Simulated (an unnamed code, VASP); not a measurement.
**Zn3O in VASP and in the unnamed code**

```
Zn O
1.0
     4.68991    0.00000    0.00000
     0.00000    4.68991    0.00000
     0.00000    0.00000    4.68991
Zn O
6 2
Direct
  0.00000 0.50000 0.25000
  0.00000 0.50000 0.75000
  0.25000 0.00000 0.50000
  0.75000 0.00000 0.50000
  0.50000 0.75000 0.00000
  0.50000 0.25000 0.00000
  0.00000 0.00000 0.00000
  0.50000 0.50000 0.50000
```

Alike in both runs: task relaxation of cell and atoms; functional PBE; k mesh 4 × 4 × 4; occupations gaussian, width 0.1 eV; no spin polarisation.

```csv
,VASP,unnamed code
version,VASP 6.6.1,unnamed code
potentials or method,"VASP PAW PBE potentials, release 64 (Zn, O)","scalar-relativistic, plane waves, PAW"
plane-wave cutoff (eV),600,420
valence electrons in the cell,84,84
```

VASP gave:

| Quantity | Value |
| --- | --- |
| gap on the k mesh at the Fermi level, each at its own relaxed structure (eV) | none |
| relaxed volume (Å³/atom) | 13.73 |
| relaxed length of the cell vector where the two differ most in proportion (Å) | 4.790 |

**Question.** What did the unnamed code give for the same quantities?

**Answer.** gap on the k mesh at the Fermi level, each at its own relaxed structure (eV): none; relaxed volume (Å³/atom): 13.66; relaxed length of the cell vector where the two differ most in proportion (Å): 4.780.

A gap of «none» marks a metal or a gap that the smearing closes.

Run times:

- unnamed code: 27 s of wall time on 1 thread of an Intel Xeon Platinum 8259CL (Skylake/Cascade Lake), started by `dft run input.yaml --threads 1 --pin off --max-ram 2560MiB --backend cpu --events-out ev --progress --plain --runs-dir out`.

Each time is that of a single run on a shared host, so it is rough. The unnamed code's time covers its whole relaxation, of 4 steps. The unnamed code was a development build.
